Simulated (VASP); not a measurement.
# ScGa3N2 (P4/mmm) in VASP: single point with PBE

Aim: the single point of ScGa3N2 with PBE.

Everything below comes from runs of VASP 6.6.1. Logs are shortened: lines on timing, memory, paths and dates and some standing lists are left out, and cuts for length are marked.

## 1. The cell of the first run

It takes space group P4/mmm (No. 123, tetragonal). The conventional cell has a = 3.708 Å, b = 3.708 Å, c = 8.463 Å, α = 90.00°, β = 90.00°, γ = 90.00°. Sc (site symmetry 4/mmm) has 12 Ga at 2.62 to 3.58 Å and 4 Sc at 3.71 Å within 3.8 Å. Ga (site symmetry 4mm) has 1 N at 1.79 Å and 1 Ga at 2.44 Å within 2.5 Å. Ga (site symmetry 4/mmm) has 2 Ga at 2.44 Å and 4 Sc at 2.62 Å within 3.2 Å. Within 3.5 Å of N (site symmetry 4/mmm) lie 4 N at 2.62 Å and 8 Ga at 3.17 Å. N (site symmetry 4/mmm) has 2 Ga at 1.79 Å within 2.4 Å.

The cell was generated, and may not be a known phase.

## 2. Single point, PBE

Contents of INCAR:

```
SYSTEM = ScGa3N2
  PREC = Accurate
  ENCUT = 600
  EDIFF = 1E-6
  ISMEAR = 0
  SIGMA = 0.15
  LREAL = .False.
  LASPH = .True.
  NELM = 120
  ALGO = Normal
  ISIF = 2
  LWAVE = .False.
  LCHARG = .False.
  GGA = PE
  NBANDS = 39
  GGA_COMPAT = .False.
```

Contents of KPOINTS:

```
Automatic mesh
0
Gamma
  3 3 2
  0 0 0
```

Contents of POSCAR:

```
ScGa3N2
1.0
    3.7077039876      0.0000000000      0.0000000000
    0.0000000000      3.7077039876      0.0000000000
    0.0000000000      0.0000000000      8.4626641394
Sc Ga N
1 3 2
Direct
    0.0000000000      0.0000000000      0.5000000000
    0.5000000000      0.5000000000      0.2111559872
    0.5000000000      0.5000000000      0.7888440128
    0.5000000000      0.5000000000      0.5000000000
    0.0000000000      0.0000000000      0.0000000000
    0.5000000000      0.5000000000      0.0000000000
```

Potentials or basis: VASP PAW PBE potentials, release 64 (Sc_sv, Ga_d, N).

Launch:

```sh
> cat potpaw_PBE.64/Sc_sv/POTCAR potpaw_PBE.64/Ga_d/POTCAR potpaw_PBE.64/N/POTCAR > POTCAR
> mpirun -np 1 vasp_std > vasp.out
```

OUTCAR:

```text
SYSTEM = ScGa3N2
   PREC = Accurate
   ENCUT = 600
   EDIFF = 1E-6
   ISMEAR = 0
   LREAL = .False.
   LASPH = .True.
   NELM = 120
   ISIF = 2
   GGA = PE

 ion  position               nearest neighbor table
   1  0.000  0.000  0.500-   4 2.62   4 2.62   4 2.62   4 2.62
   2  0.500  0.500  0.211-   6 1.79   4 2.44
   3  0.500  0.500  0.789-   6 1.79   4 2.44
   4  0.500  0.500  0.500-   2 2.44   3 2.44   1 2.62   1 2.62   1 2.62   1 2.62
   5  0.000  0.000  0.000-
   6  0.500  0.500  0.000-   2 1.79   3 1.79

  LATTYP: Found a simple tetragonal cell.
 ALAT       =     3.7077039876
 C/A-ratio  =     2.2824540923

  Lattice vectors:

 A1 = (   3.7077039876,   0.0000000000,   0.0000000000)
 A2 = (   0.0000000000,   3.7077039876,   0.0000000000)
 A3 = (   0.0000000000,   0.0000000000,   8.4626641394)

Analysis of symmetry for initial positions (statically):
=====================================================================
 Subroutine PRICEL returns:
 Original cell was already a primitive cell.

 Routine SETGRP: Setting up the symmetry group for a
 simple tetragonal supercell.

 Subroutine GETGRP returns: Found 16 space group operations
 (whereof 16 operations were pure point group operations)
 out of a pool of 16 trial point group operations.

The static configuration has the point symmetry D_4h.

Analysis of symmetry for dynamics (positions and initial velocities):
=====================================================================
 Subroutine PRICEL returns:
 Original cell was already a primitive cell.

 Routine SETGRP: Setting up the symmetry group for a
 simple tetragonal supercell.

 Subroutine GETGRP returns: Found 16 space group operations
 (whereof 16 operations were pure point group operations)
 out of a pool of 16 trial point group operations.

The dynamic configuration has the point symmetry D_4h.

 Subroutine INISYM returns: Found 16 space group operations
 (whereof 16 operations are pure point group operations),
 and found     1 'primitive' translations

----------------------------------------------------------------------------------------

                                     Primitive cell

  volume of cell :     116.3368

  direct lattice vectors                    reciprocal lattice vectors
     3.707703988  0.000000000  0.000000000     0.269708694  0.000000000  0.000000000
     0.000000000  3.707703988  0.000000000     0.000000000  0.269708694  0.000000000
     0.000000000  0.000000000  8.462664139     0.000000000  0.000000000  0.118166098

  length of vectors
     3.707703988  3.707703988  8.462664139     0.269708694  0.269708694  0.118166098

  position of ions in fractional coordinates (direct lattice)
     0.000000000  0.000000000  0.500000000
     0.500000000  0.500000000  0.211155987
     0.500000000  0.500000000  0.788844013
     0.500000000  0.500000000  0.500000000
     0.000000000  0.000000000  0.000000000
     0.500000000  0.500000000  0.000000000

  ion indices of the primitive-cell ions
   primitive index   ion index
                 1           1
                 2           2
                 3           3
                 4           4
                 5           5
                 6           6

----------------------------------------------------------------------------------------

 KPOINTS: Automatic mesh

Automatic generation of k-mesh.
 Grid dimensions read from file:
 generate k-points for:    3    3    2

 Generating k-lattice:

  Cartesian coordinates                     Fractional coordinates (reciprocal lattice)
     0.089902898  0.000000000  0.000000000     0.333333333  0.000000000  0.000000000
     0.000000000  0.089902898  0.000000000     0.000000000  0.333333333  0.000000000
     0.000000000  0.000000000  0.059083049     0.000000000  0.000000000  0.500000000

  Length of vectors
     0.089902898  0.089902898  0.059083049

  Shift w.r.t. Gamma in fractional coordinates (k-lattice)
     0.000000000  0.000000000  0.000000000

 Subroutine IBZKPT returns following result:
 ===========================================

 Found      6 irreducible k-points:

 Following reciprocal coordinates:
            Coordinates               Weight
  0.000000  0.000000  0.000000      1.000000
  0.333333  0.000000  0.000000      4.000000
  0.333333  0.333333  0.000000      4.000000
  0.000000  0.000000  0.500000      1.000000
  0.333333  0.000000  0.500000      4.000000
  0.333333  0.333333  0.500000      4.000000
   k-points           NKPTS =      6   k-points in BZ     NKDIM =      6   number of bands    NBANDS=     39
   number of dos      NEDOS =    301   number of ions     NIONS =      6
   total plane-waves  NPLWV =  63000
   dimension x,y,z NGX =    30 NGY =   30 NGZ =   70
   dimension x,y,z NGXF=    60 NGYF=   60 NGZF=  140
   ions per type =               1   3   2
   NGX,Y,Z   is equivalent  to a cutoff of  13.45, 13.45, 13.75 a.u.
   NGXF,Y,Z  is equivalent  to a cutoff of  26.90, 26.90, 27.50 a.u.
 SYSTEM =  ScGa3N2
   PREC   = accura    normal or accurate (medium, high low for compatibility)
   ISTART =      0    job   : 0-new  1-cont  2-samecut
   ICHARG =      2    charge: 1-file 2-atom 10-const
   ISPIN  =      1    spin polarized calculation?
   LNONCOLLINEAR =      F non collinear calculations
   LSORBIT =      F    spin-orbit coupling
   LASPH  =      T    aspherical Exc in radial PAW
   ENCUT  =  600.0 eV  44.10 Ry    6.64 a.u.   7.41  7.41 16.90*2*pi/ulx,y,z
   NELM   =    120;   NELMIN=  2; NELMDL= -5     # of ELM steps
   EDIFF  = 0.1E-05   stopping-criterion for ELM
   LREAL  =      F    real-space projection
   EDIFFG = 0.1E-04   stopping-criterion for IOM
   NSW    =      0    number of steps for IOM
   IBRION =     -1    ionic relax: 0-MD 1-quasi-New 2-CG
   NFREE  =      0    steps in history (QN), initial steepest desc. (CG)
   ISIF   =      2    stress and relaxation
   ISYM   =      2    0-nonsym 1-usesym 2-fastsym
   POTIM  = 0.5000    time-step for ionic-motion
   TEBEG  =    0.0;   TEEND  =   0.0 temperature during run
   PSTRESS=    0.0 pullay stress
   NELECT =      60.0000    total number of electrons
   NUPDOWN=      -1.0000    fix difference up-down
   EMIN   =  10.00;   EMAX   =-10.00  energy-range for DOS
   EFERMI =   0.00;   METHOD = LEGACY
   ISMEAR =     0;   SIGMA  =   0.15  broadening in eV -4-tet -1-fermi 0-gaus
   EFERMI_NEDOS =   21; number of points for ismear=-14 and -15
   IALGO  =     38    algorithm
   IMIX   =      4    mixing-type and parameters
     AMIX     =   0.40;   BMIX     =  1.00
     AMIX_MAG =   1.60;   BMIX_MAG =  1.00
  volume/ion in A,a.u.               =      19.39       130.85
  Fermi-wavevector in a.u.,A,eV,Ry     =   1.312863  2.480952 23.451139  1.723610
  Thomas-Fermi vector in A             =   2.443226
   LORBIT       =      0    0 simple, 1 ext, 2 COOP (PROOUT), +10 PAW based schemes
   GGA     = PE    functional components
   LHFCALC =     F    Hartree Fock is set to
   AEXX    =    0.0000 exact exchange contribution
   IVDW    =     0    specifies the selected vdW correction
   LEPSILON=     F    determine dielectric tensor
   LRPA    =     F    only Hartree local field effects (RPA)
 non-spin polarized calculation
 Gauss-broadening in eV      SIGMA  =   0.15
  energy-cutoff  :      600.00
  volume of cell :      116.34
 maximum number of plane-waves:      3937
 NGX is ok and might be reduce to    30

 number of electron      59.9999968 magnetization

 Free energy of the ion-electron system (eV)
  ---------------------------------------------------
  ext. energy  EPLUGINS =         0.00000000
  ---------------------------------------------------
  free energy    TOTEN  =       -24.00150642 eV

  energy without entropy =      -23.90958856  energy(sigma->0) =      -23.95554749

 E-fermi :   3.0642     XC(G=0):  -9.7773

 val. band max:        3.0240579518   @ k =   0.3333   0.0000   0.0000
 cond. band min:       3.0714175891   @ k =   0.3333   0.0000   0.5000
 fundamental gap:      0.0473596373
 Fermi energy:         3.0642261690

 k-point     1 :       0.0000    0.0000    0.0000
  band No.  band energies     occupation
      1     -46.5916      2.00000
      2     -25.4921      2.00000
      3     -25.1103      2.00000
      4     -25.1103      2.00000
      5     -13.2451      2.00000
      6     -12.1023      2.00000
[... 31 lines left out ...]
     38       8.0600      0.00000
     39       8.0635      0.00000

 k-point     2 :       0.3333    0.0000    0.0000
  band No.  band energies     occupation
      1     -46.5882      2.00000
      2     -25.4876      2.00000
      3     -25.1706      2.00000
      4     -25.1096      2.00000
      5     -13.1672      2.00000
      6     -12.0986      2.00000
[... 31 lines left out ...]
     38       7.8342      0.00000
     39       8.2214      0.00000

 k-point     3 :       0.3333    0.3333    0.0000
  band No.  band energies     occupation
      1     -46.5850      2.00000
      2     -25.4829      2.00000
      3     -25.1636      2.00000
      4     -25.1576      2.00000
      5     -13.1260      2.00000
      6     -12.0947      2.00000
[... 31 lines left out ...]
     38       6.1796      0.00000
     39       6.7224      0.00000

 k-point     4 :       0.0000    0.0000    0.5000
  band No.  band energies     occupation
      1     -46.5916      2.00000
      2     -25.4921      2.00000
      3     -25.1103      2.00000
      4     -25.1103      2.00000
      5     -13.2100      2.00000
      6     -12.2466      2.00000
[... 31 lines left out ...]
     38       6.0357      0.00000
     39       9.1086      0.00000

 k-point     5 :       0.3333    0.0000    0.5000
  band No.  band energies     occupation
      1     -46.5882      2.00000
      2     -25.4876      2.00000
      3     -25.1706      2.00000
      4     -25.1096      2.00000
      5     -13.1285      2.00000
      6     -12.2438      2.00000
[... 31 lines left out ...]
     38       7.3319      0.00000
     39       7.4408      0.00000

 k-point     6 :       0.3333    0.3333    0.5000
  band No.  band energies     occupation
      1     -46.5850      2.00000
      2     -25.4829      2.00000
      3     -25.1636      2.00000
      4     -25.1576      2.00000
      5     -13.0852      2.00000
      6     -12.2415      2.00000
[... 31 lines left out ...]
     38       6.4293      0.00000
     39       6.9934      0.00000

------------------------ aborting loop because EDIFF is reached ----------------------------------------

  FORCE on cell =-STRESS in cart. coord.  units (eV):
  Direction    XX          YY          ZZ          XY          YZ          ZX
  --------------------------------------------------------------------------------------
  -------------------------------------------------------------------------------------
  Total        0.0544412      0.0544412     -0.0636373      0.0000000      0.0000000     -0.0000000
  in kB        0.7497572      0.7497572     -0.8764056      0.0000000      0.0000000     -0.0000000
  external PRESSURE =       0.2077029 kB  Pullay stress =       0.0000000 kB

 VOLUME and BASIS-vectors are now :
 -----------------------------------------------------------------------------
  energy-cutoff  :      600.00
  volume of cell :      116.34
      direct lattice vectors                 reciprocal lattice vectors
     3.707703988  0.000000000  0.000000000     0.269708694  0.000000000  0.000000000
     0.000000000  3.707703988  0.000000000     0.000000000  0.269708694  0.000000000
     0.000000000  0.000000000  8.462664139     0.000000000  0.000000000  0.118166098

 POSITION                                       TOTAL-FORCE (eV/Angst)
 -----------------------------------------------------------------------------------
      0.00000      0.00000      4.23133         0.000000      0.000000      0.000000
      1.85385      1.85385      1.78694         0.000000     -0.000000     -0.019064
      1.85385      1.85385      6.67572         0.000000      0.000000      0.019064
      1.85385      1.85385      4.23133         0.000000      0.000000      0.000000
      0.00000      0.00000      0.00000         0.000000      0.000000      0.000000
      1.85385      1.85385      0.00000         0.000000      0.000000      0.000000
 -----------------------------------------------------------------------------------
    total drift:                                0.000000      0.000000      0.000000

  FREE ENERGIE OF THE ION-ELECTRON SYSTEM (eV)
  ---------------------------------------------------
  free  energy   TOTEN  =       -24.0015064209 eV

  energy  without entropy=      -23.9095885637  energy(sigma->0) =      -23.95554749
```

Wall time 75 s (1 thread of Intel Xeon 8481C, shared host); peak memory 0.25 GiB.

What came out:

* Free energy: -24.0015 eV
* Pressure: 0.0 GPa
* Largest force: 0.019 eV/Å
* Band gap on the k mesh: zero (bands 30 and 31 overlap by 1.05 eV)

Forces on the atoms (eV/Å):
```
Sc   0.000  0.000  0.000
Ga   0.000  0.000 -0.019
Ga   0.000  0.000  0.019
Ga   0.000  0.000  0.000
N    0.000  0.000  0.000
N    0.000  0.000  0.000
```

Levels at points of the mesh, in eV from the Fermi level:
| k point | band 25 | band 26 | band 27 | band 28 | band 29 | band 30 | band 31 | band 32 | band 33 | band 34 |
| --- | --- | --- | --- | --- | --- | --- | --- | --- | --- | --- |
| (0.00, 0.00, 0.00) | -2.56 | -2.56 | -2.54 | -0.60 | 0.12 | 0.92 | 0.92 | 1.62 | 1.62 | 2.12 |
| (0.00, 0.00, 0.50) | -2.56 | -2.56 | -1.20 | -0.09 | 0.13 | 0.93 | 0.93 | 1.71 | 1.71 | 2.12 |

Caveat: the k points lie up to 0.56 Å⁻¹ apart, too coarse for converged energies and pressures of a metal.

The gap in the log of VASP goes by the Fermi energy; the results here count the filled bands.